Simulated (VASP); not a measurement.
Set up this calculation in VASP 6.6.1, as the native input.

* Task: single point
* Functional: PBE
* Potentials or basis: VASP PAW PBE potentials, release 64 (Hg, Te)
* Cutoff: 500 eV
* k mesh: 12 × 12 × 12
* Occupations: gaussian, width 0.1 eV
* Spin: no spin polarisation
* Dipole correction: no
* Further INCAR settings: ALGO = Normal; EDIFF = 1e-06; NBANDS = 16

The structure of HgTe lies in POSCAR:

```
HgTe
1.0
    0.0000000000      3.4221000432      3.4221000432
    3.4221000432      0.0000000000      3.4221000432
    3.4221000432      3.4221000432      0.0000000000
Hg Te
1 1
Direct
    0.0000000000      0.0000000000      0.0000000000
    0.2500000000      0.2500000000      0.2500000000
```

These files were run (other wordings do the same):

INCAR

```
SYSTEM = HgTe
ALGO = Normal
EDIFF = 1E-6
ENCUT = 500
GGA = PE
GGA_COMPAT = .FALSE.
ISIF = 2
ISMEAR = 0
LASPH = .TRUE.
LCHARG = .FALSE.
LREAL = .FALSE.
LWAVE = .FALSE.
NBANDS = 16
NELM = 120
PREC = Accurate
SIGMA = 0.1
```

KPOINTS

```
k-points
0
G
  12 12 12
  0 0 0
```

Potentials or basis: VASP PAW PBE potentials, release 64 (Hg, Te).

Run with:

```console
$ cat potpaw_PBE.64/Hg/POTCAR potpaw_PBE.64/Te/POTCAR > POTCAR
$ mpirun -np 1 vasp_std > vasp.out
```

It gave:

```
Pressure               : -2.3 GPa
Band gap on the k mesh : zero (filled and empty bands touch)
```

Caveat: semilocal functionals underestimate gaps, and a narrow one can read as zero; spin-orbit coupling is left out, which moves the levels of the heavy elements.

It took 54 s on 1 thread of Intel Xeon 8481C (shared host), peak memory 0.26 GiB.
